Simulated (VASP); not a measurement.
# Ca (P6/mmm) in VASP: single point with LDA

Aim: the single point of Ca with LDA.

Everything below comes from runs of VASP 6.6.1. Logs are shortened: lines on timing, memory, paths and dates and some standing lists are left out, and cuts for length are marked.

## (1) The cell of the first run

It takes space group P6/mmm (No. 191, hexagonal). The conventional cell has a = 3.039 Å, b = 3.039 Å, c = 2.742 Å, α = 90.00°, β = 90.00°, γ = 120.00°. Ca (site symmetry 6/mmm) has 8 Ca at 2.74 to 3.04 Å within 3.6 Å.

This isn't the form of Ca at room conditions, which is fcc.

## (2) Single point, LDA

File INCAR:

```
PREC     = Accurate       # precision mode
ENCUT    = 520            # plane-wave cutoff, eV
EDIFF    = 1E-6           # SCF threshold, eV
ISMEAR   = -1             # smearing method
SIGMA    = 0.08           # smearing width, eV
LREAL    = False          # projectors in reciprocal space
LASPH    = True           # aspherical terms in the spheres
NELM     = 60             # most SCF steps
ALGO     = Normal         # electronic algorithm
ISIF     = 2              # what is computed and relaxed
LWAVE    = False          # write WAVECAR
LCHARG   = False          # write CHGCAR
GGA      = CA             # functional
NBANDS   = 11             # bands
```

File KPOINTS:

```
regular mesh
0
Gamma
  14 14 13
```

File POSCAR:

```
Ca
1.0
    3.0393237370      0.0000000000      0.0000000000
   -1.5196618685      2.6321315666      0.0000000000
    0.0000000000      0.0000000000      2.7422710948
Ca
1
Direct
    0.0000000000      0.0000000000      0.0000000000
```

Potentials or basis: VASP PAW LDA potentials, release 64 (Ca_sv).

Launch:

```sh
$ cat potpaw_LDA.64/Ca_sv/POTCAR > POTCAR
$ mpirun -np 1 vasp_std > vasp.out
```

OUTCAR:

```text
PREC = Accurate
   ENCUT = 520
   EDIFF = 1E-6
   ISMEAR = -1
   LREAL = False
   LASPH = True
   NELM = 60
   ISIF = 2
   GGA = CA

 ion  position               nearest neighbor table
   1  0.000  0.000  0.000-

  LATTYP: Found a hexagonal cell.
 ALAT       =     3.0393237370
 C/A-ratio  =     0.9022635731

  Lattice vectors:

 A1 = (   3.0393237370,   0.0000000000,   0.0000000000)
 A2 = (  -1.5196618685,   2.6321315666,   0.0000000000)
 A3 = (   0.0000000000,   0.0000000000,   2.7422710948)

Analysis of symmetry for initial positions (statically):
=====================================================================
 Subroutine PRICEL returns:
 Original cell was already a primitive cell.

 Routine SETGRP: Setting up the symmetry group for a
 hexagonal supercell.

 Subroutine GETGRP returns: Found 24 space group operations
 (whereof 24 operations were pure point group operations)
 out of a pool of 24 trial point group operations.

The static configuration has the point symmetry D_6h.

Analysis of symmetry for dynamics (positions and initial velocities):
=====================================================================
 Subroutine PRICEL returns:
 Original cell was already a primitive cell.

 Routine SETGRP: Setting up the symmetry group for a
 hexagonal supercell.

 Subroutine GETGRP returns: Found 24 space group operations
 (whereof 24 operations were pure point group operations)
 out of a pool of 24 trial point group operations.

The dynamic configuration has the point symmetry D_6h.

 Subroutine INISYM returns: Found 24 space group operations
 (whereof 24 operations are pure point group operations),
 and found     1 'primitive' translations

----------------------------------------------------------------------------------------

                                     Primitive cell

  volume of cell :      21.9379

  direct lattice vectors                    reciprocal lattice vectors
     3.039323737  0.000000000  0.000000000     0.329020561  0.189960109  0.000000000
    -1.519661869  2.632131567  0.000000000     0.000000000  0.379920219  0.000000000
     0.000000000  0.000000000  2.742271095     0.000000000  0.000000000  0.364661248

  length of vectors
     3.039323737  3.039323737  2.742271095     0.379920219  0.379920219  0.364661248

  position of ions in fractional coordinates (direct lattice)
     0.000000000  0.000000000  0.000000000

  ion indices of the primitive-cell ions
   primitive index   ion index
                 1           1

----------------------------------------------------------------------------------------

 KPOINTS: regular mesh

Automatic generation of k-mesh.
 Grid dimensions read from file:
 generate k-points for:   14   14   13

 Generating k-lattice:

  Cartesian coordinates                     Fractional coordinates (reciprocal lattice)
     0.023501469  0.013568579  0.000000000     0.071428571  0.000000000  0.000000000
     0.000000000  0.027137158  0.000000000     0.000000000  0.071428571  0.000000000
     0.000000000  0.000000000  0.028050865     0.000000000  0.000000000  0.076923077

  Length of vectors
     0.027137158  0.027137158  0.028050865

  Shift w.r.t. Gamma in fractional coordinates (k-lattice)
     0.000000000  0.000000000  0.000000000

 Subroutine IBZKPT returns following result:
 ===========================================

 Found    168 irreducible k-points:

 Following reciprocal coordinates:
            Coordinates               Weight
  0.000000  0.000000  0.000000      1.000000
  0.071429  0.000000  0.000000      6.000000
  0.142857  0.000000  0.000000      6.000000
  0.214286 -0.000000  0.000000      6.000000
  0.285714  0.000000  0.000000      6.000000
  0.357143 -0.000000  0.000000      6.000000
[... 16 lines left out ...]
  0.285714  0.285714  0.000000      6.000000
  0.357143  0.285714  0.000000      6.000000
 [... further k-points ...]
   k-points           NKPTS =    168   k-points in BZ     NKDIM =    168   number of bands    NBANDS=     11
   number of dos      NEDOS =    301   number of ions     NIONS =      1
   total plane-waves  NPLWV =  11520
   dimension x,y,z NGX =    24 NGY =   24 NGZ =   20
   dimension x,y,z NGXF=    48 NGYF=   48 NGZF=   40
   ions per type =               1
   NGX,Y,Z   is equivalent  to a cutoff of  13.13, 13.13, 12.12 a.u.
   NGXF,Y,Z  is equivalent  to a cutoff of  26.26, 26.26, 24.25 a.u.
 SYSTEM =  unknown system
   PREC   = accura    normal or accurate (medium, high low for compatibility)
   ISTART =      0    job   : 0-new  1-cont  2-samecut
   ICHARG =      2    charge: 1-file 2-atom 10-const
   ISPIN  =      1    spin polarized calculation?
   LNONCOLLINEAR =      F non collinear calculations
   LSORBIT =      F    spin-orbit coupling
   LASPH  =      T    aspherical Exc in radial PAW
   ENCUT  =  520.0 eV  38.22 Ry    6.18 a.u.   5.65  5.65  5.10*2*pi/ulx,y,z
   NELM   =     60;   NELMIN=  2; NELMDL= -5     # of ELM steps
   EDIFF  = 0.1E-05   stopping-criterion for ELM
   LREAL  =      F    real-space projection
   EDIFFG = 0.1E-04   stopping-criterion for IOM
   NSW    =      0    number of steps for IOM
   IBRION =     -1    ionic relax: 0-MD 1-quasi-New 2-CG
   NFREE  =      0    steps in history (QN), initial steepest desc. (CG)
   ISIF   =      2    stress and relaxation
   ISYM   =      2    0-nonsym 1-usesym 2-fastsym
   POTIM  = 0.5000    time-step for ionic-motion
   TEBEG  =    0.0;   TEEND  =   0.0 temperature during run
   PSTRESS=    0.0 pullay stress
   NELECT =      10.0000    total number of electrons
   NUPDOWN=      -1.0000    fix difference up-down
   EMIN   =  10.00;   EMAX   =-10.00  energy-range for DOS
   EFERMI =   0.00;   METHOD = LEGACY
   ISMEAR =    -1;   SIGMA  =   0.08  broadening in eV -4-tet -1-fermi 0-gaus
   EFERMI_NEDOS =   21; number of points for ismear=-14 and -15
   IALGO  =     38    algorithm
   IMIX   =      4    mixing-type and parameters
     AMIX     =   0.40;   BMIX     =  1.00
     AMIX_MAG =   1.60;   BMIX_MAG =  1.00
  volume/ion in A,a.u.               =      21.94       148.04
  Fermi-wavevector in a.u.,A,eV,Ry     =   1.259921  2.380905 21.597888  1.587400
  Thomas-Fermi vector in A             =   2.393456
   LORBIT       =      0    0 simple, 1 ext, 2 COOP (PROOUT), +10 PAW based schemes
   GGA     = CA    functional components
   LHFCALC =     F    Hartree Fock is set to
   AEXX    =    0.0000 exact exchange contribution
   IVDW    =     0    specifies the selected vdW correction
   LEPSILON=     F    determine dielectric tensor
   LRPA    =     F    only Hartree local field effects (RPA)
 non-spin polarized calculation
  energy-cutoff  :      520.00
  volume of cell :       21.94
 maximum number of plane-waves:       604
 NGX is ok and might be reduce to    24

 number of electron      10.0000003 magnetization

 Free energy of the ion-electron system (eV)
  ---------------------------------------------------
  ext. energy  EPLUGINS =         0.00000000
  ---------------------------------------------------
  free energy    TOTEN  =        -1.31936915 eV

  energy without entropy =       -1.30864182  energy(sigma->0) =       -1.31400548

 E-fermi :   5.0206     XC(G=0): -10.3950

 val. band max:        5.0157969302   @ k =   0.4286  -0.0000   0.2308
 cond. band min:       5.0459903301   @ k =   0.4286   0.0714   0.3077
 fundamental gap:      0.0301933999
 Fermi energy:         5.0206359221

 k-point     1 :       0.0000    0.0000    0.0000
  band No.  band energies     occupation
      1     -35.7367      2.00000
      2     -16.4124      2.00000
      3     -16.4124      2.00000
      4     -16.1437      2.00000
      5       0.4345      2.00000
      6       5.4100      0.01527
      7       7.8168      0.00000
      8       7.8168      0.00000
      9      11.9799      0.00000
     10      11.9799      0.00000
     11      17.3577      0.00000

 k-point     2 :       0.0714    0.0000    0.0000
  band No.  band energies     occupation
      1     -35.7260      2.00000
      2     -16.4786      2.00000
      3     -16.4261      2.00000
      4     -16.1374      2.00000
      5       0.5924      2.00000
      6       5.4713      0.00713
      7       7.6027      0.00000
      8       7.9531      0.00000
      9      11.8240      0.00000
     10      11.9567      0.00000
     11      17.6812      0.00000

 k-point     3 :       0.1429    0.0000    0.0000
  band No.  band energies     occupation
      1     -35.6959      2.00000
      2     -16.6604      2.00000
      3     -16.4642      2.00000
      4     -16.1197      2.00000
      5       1.0411      2.00000
      6       5.6368      0.00090
      7       7.0875      0.00000
      8       8.3526      0.00000
      9      11.4272      0.00000
     10      11.8926      0.00000
     11      18.3374      0.00000

 k-point     4 :       0.2143   -0.0000    0.0000
  band No.  band energies     occupation
      1     -35.6520      2.00000
      2     -16.9148      2.00000
      3     -16.5186      2.00000
      4     -16.0940      2.00000
      5       1.7074      2.00000
      6       5.8112      0.00010
      7       6.5595      0.00000
      8       8.9859      0.00000
      9      10.9305      0.00000
     10      11.8015      0.00000
     11      18.0824      0.00000
[... 239 lines left out ...]
 k-point    22 :       0.3571    0.2143    0.0000
  band No.  band energies     occupation
      1     -35.4982      2.00000
      2     -17.4697      2.00000
      3     -16.9896      2.00000
      4     -16.0048      2.00000
      5       4.5996      1.98969
      6       5.6690      0.00060
      7       6.2447      0.00000
      8      10.0391      0.00000
      9      10.9267      0.00000
     10      12.4817      0.00000
     11      14.0077      0.00000

 k-point    23 :       0.2857    0.2857    0.0000
  band No.  band energies     occupation
      1     -35.4957      2.00000
      2     -17.4003      2.00000
      3     -17.0804      2.00000
      4     -16.0034      2.00000
      5       5.0878      0.60342
      6       5.2444      0.11502
      7       6.2852      0.00000
      8      10.1604      0.00000
      9      10.7571      0.00000
     10      12.6161      0.00000
     11      13.8459      0.00000

 k-point    24 :       0.3571    0.2857    0.0000
  band No.  band energies     occupation
      1     -35.4887      2.00000
      2     -17.3586      2.00000
      3     -17.1697      2.00000
      4     -15.9994      2.00000
      5       5.1660      0.27949
      6       5.5471      0.00277
      7       6.1257      0.00000
      8      10.2442      0.00000
      9      10.5908      0.00000
     10      13.1296      0.00000
     11      13.4867      0.00000

 [... further k-points ...]

------------------------ aborting loop because EDIFF is reached ----------------------------------------

  FORCE on cell =-STRESS in cart. coord.  units (eV):
  Direction    XX          YY          ZZ          XY          YZ          ZX
  --------------------------------------------------------------------------------------
  -------------------------------------------------------------------------------------
  Total        2.7526094      2.7526094      2.7768206      0.0000000      0.0000000      0.0000000
  in kB      201.0297030    201.0297030    202.7979063      0.0000000      0.0000000      0.0000000
  external PRESSURE =     201.6191041 kB  Pullay stress =       0.0000000 kB

 VOLUME and BASIS-vectors are now :
 -----------------------------------------------------------------------------
  energy-cutoff  :      520.00
  volume of cell :       21.94
      direct lattice vectors                 reciprocal lattice vectors
     3.039323737  0.000000000  0.000000000     0.329020561  0.189960109  0.000000000
    -1.519661869  2.632131567  0.000000000     0.000000000  0.379920219  0.000000000
     0.000000000  0.000000000  2.742271095     0.000000000  0.000000000  0.364661248

 POSITION                                       TOTAL-FORCE (eV/Angst)
 -----------------------------------------------------------------------------------
      0.00000      0.00000      0.00000        -0.000000      0.000000      0.000000
 -----------------------------------------------------------------------------------
    total drift:                                0.000000      0.000000      0.000000

  FREE ENERGIE OF THE ION-ELECTRON SYSTEM (eV)
  ---------------------------------------------------
  free  energy   TOTEN  =        -1.3193691492 eV

  energy  without entropy=       -1.3086418205  energy(sigma->0) =       -1.31400548
```

Run time: 39 s. Hardware: 1 thread of Intel Xeon 8259CL, shared host; peak memory 0.15 GiB.

Results:

| Quantity | Value |
| --- | --- |
| Free energy | -1.3194 eV |
| Pressure | 20.2 GPa |
| Band gap on the k mesh | zero (bands 5 and 6 overlap by 0.52 eV) |

Caveat: the cell stands under pressure.

The gap in the log of VASP goes by the Fermi energy; the results here count the filled bands.